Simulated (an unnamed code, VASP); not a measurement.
**One calculation of Mn, two programs**

POSCAR

```
Mn
1.0
    0.0000000000      2.5416116962      2.5416116962
    2.5416116962      0.0000000000      2.5416116962
    2.5416116962      2.5416116962      0.0000000000
Mn
2
Direct
    0.1250000000      0.1250000000      0.1250000000
    0.8750000000      0.8750000000      0.8750000000
```

INCAR.step1

```
SYSTEM = Mn
ALGO = Normal
EDIFF = 1E-4
ENCUT = 520
GGA = PE
ISMEAR = -1
ISPIN = 2
LASPH = .True.
LCHARG = .False.
LMAXMIX = 4
LREAL = .False.
LWAVE = .True.
MAGMOM = -2.264 2.264
NBANDS = 24
NELM = 150
PREC = Accurate
SIGMA = 0.05
```

File INCAR.step2:

```
SYSTEM = Mn
ALGO = Normal
EDIFF = 1E-6
ENCUT = 520
ISIF = 2
ISMEAR = -1
ISPIN = 2
ISTART = 1
LASPH = .True.
LCHARG = .False.
LMAXMIX = 4
LMIXTAU = .True.
LORBIT = 11
LREAL = .False.
LWAVE = .False.
MAGMOM = -2.264 2.264
METAGGA = R2SCAN
NBANDS = 24
NELM = 150
PREC = Accurate
SIGMA = 0.05
```

File KPOINTS:

```
k-points
0
Gamma
  13 13 13
  0 0 0
```

Input for the unnamed code:

```yaml
crystal:
  lattice:
    - [0.0, 2.5416116962, 2.5416116962]
    - [2.5416116962, 0.0, 2.5416116962]
    - [2.5416116962, 2.5416116962, 0.0]
  atoms:
    - { symbol: Mn, position: [0.125, 0.125, 0.125], spin: -2.264 }
    - { symbol: Mn, position: [0.875, 0.875, 0.875], spin: 2.264 }
hamiltonian:
  xc: r2scan
  pseudopotentials:
    kind: paw
    paw:
      Mn: "pseudopotentials/Mn.paw"
basis:
  ecutwfc: 500
  fft_grid_basis: typed
kpoints:
  mp_grid: { grid: [13, 13, 13], shift: [0, 0, 0] }
magnetization:
  spin_polarized: true
scf:
  occupations: { method: fermi_dirac, width: 0.05 }
  lower_state_search: "off"
output:
  stress: true
```

Alike in both runs: task single point; functional r2SCAN; k mesh 13 × 13 × 13; occupations fermi-dirac, width 0.05 eV; collinear spin.

|  | VASP | unnamed code |
| --- | --- | --- |
| version | VASP 6.6.1 | unnamed code |
| potentials or method | VASP PAW PBE potentials, release 64 (Mn_pv) | plane waves (500 eV) with PAW, scalar-relativistic |
| plane-wave cutoff (eV) | 520 | 500 |
| valence electrons in the cell | 26 | 30 |

|  | VASP | unnamed code | unnamed code less VASP |
| --- | --- | --- | --- |
| pressure (GPa) | 12.4 | 11.6 | -0.78 |
| net moment per atom (μB) | 0.00 | 0.00 | 0.000 |
| size of the moment on the site where the two differ most (μB) | 2.97 | 2.73 | -0.234 |

VASP's potentials were made for PBE, not for r2SCAN. Site moments also hang on the region over which each program counts them. VASP's potentials hold 26 valence electrons a cell and the unnamed code's 30, so a difference there can come from the potentials and not from the codes. The unnamed code's warnings: stability check not made.

Run times:

|  | unnamed code | VASP |
| --- | --- | --- |
| wall time | 82 s | not given |
| run on | 1 thread | 1 core |
| processor | Intel Xeon Platinum 8259CL (Skylake/Cascade Lake) | Intel Xeon Platinum 8259CL (Skylake/Cascade Lake) |
| launch command | `dft run input.yaml --threads 1 --pin off --max-ram 3584MiB --backend cpu --events-out ev --progress --plain --runs-dir out` | `mpirun -np 1 vasp_std > vasp.out` |

Each time is that of a single run on a shared host, so it is rough. A run may also have computed things that aren't shown. The unnamed code was a development build. These times show the scale of the cost.
